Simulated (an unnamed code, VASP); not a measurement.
**BAs in VASP and in the unnamed code**

The input INCAR:

```
SYSTEM = BAs
PREC = Accurate ; ENCUT = 520
EDIFF = 1E-7 ; ISMEAR = -1
SIGMA = 0.02 ; LREAL = .False.
LASPH = .True. ; NELM = 60
ALGO = Normal ; ISIF = 2
LWAVE = .False. ; LCHARG = .False.
GGA = PE ; NBANDS = 11
```

Contents of KPOINTS:

```
regular mesh
0
Gamma
  10 10 10
  0 0 0
```

Contents of POSCAR:

```
BAs
1.0
   -0.0358780141      2.3918676074      2.3918676074
    2.3918676074     -0.0358780141      2.3918676074
    2.3559895933      2.3559895933      0.0000000000
B As
1 1
Direct
   -0.0012130161     -0.0012130161      0.0012130161
    0.2512130161      0.2512130161      0.2487869839
```

Input for the unnamed code:

```yaml
crystal:
  lattice:
    - [-0.0358780141, 2.3918676074, 2.3918676074]
    - [2.3918676074, -0.0358780141, 2.3918676074]
    - [2.3559895933, 2.3559895933, 0.0]
  atoms:
    - { symbol: B, position: [-0.0012130161, -0.0012130161, 0.0012130161] }
    - { symbol: As, position: [0.2512130161, 0.2512130161, 0.2487869839] }
kpoints:
  mp_grid: { grid: [10, 10, 10] }
  band_path:
    path:
      - [0.0, 0.0, 0.0]
      - [-0.5, -0.5, 0.0]
      - [-0.375, -0.375, 0.25]
      - [-0.375, 0.0, 0.375]
      - [0.0, 0.0, 0.5]
      - [-0.5, -0.25, 0.25]
      - [0.424479, 0.424479, 0.0]
    npoints: 1
hamiltonian:
  xc: pbe
scf:
  occupations: { method: fermi_dirac, width: 0.02 }
  n_extra_bands: 4
output:
  forces: true
  stress: true
  eigenvalues: true
```

Change from the starting cell: shear_xy strain -3.0%.

Alike in both runs: task single point; functional PBE; k mesh 10 × 10 × 10; occupations fermi-dirac, width 0.02 eV; no spin polarisation.

|  | VASP | unnamed code |
| --- | --- | --- |
| version | VASP 6.6.1 | unnamed code |
| potentials or method | VASP PAW PBE potentials, release 64 (B, As) | plane waves, PAW |
| plane-wave cutoff (eV) | 520 | 420 |
| valence electrons in the cell | 8 | 18 |

|  | VASP | unnamed code | unnamed code less VASP |
| --- | --- | --- | --- |
| gap on the k mesh at the Fermi level (eV) | 0.99 | 1.00 | +0.009 |
| pressure (GPa) | 2.9 | 2.3 | -0.65 |
| traceless stress, the component that is largest in VASP (GPa) | 4.58 | 4.55 | -0.032 |
| rms of the force components (eV/Å) | 0.018 | 0.014 | -0.0042 |

Atom by atom the forces differ by 0.004 eV/Å (rms over components). The functional is the same, so the differences come from potentials, cutoffs and numerics. VASP's potentials hold 8 valence electrons a cell and the unnamed code's 18, so a difference there can come from the potentials and not from the codes.

Run times:

|  | VASP | unnamed code |
| --- | --- | --- |
| wall time | not given | 1.9 s |
| run on | 1 core | 2 threads |
| processor | Intel Xeon Platinum 8488C (Sapphire Rapids) | not recorded |
| launch command | `mpirun -np 1 vasp_std > vasp.out` | `dft run input.yaml --threads 2 --pin off --max-ram 2211MiB --backend cpu --events-out ev --progress --plain --runs-dir out` |

Each time is that of a single run on a host shared with other jobs, which can slow it. A run may also have computed things that aren't shown. The unnamed code was a development build. These times show the scale of the cost.
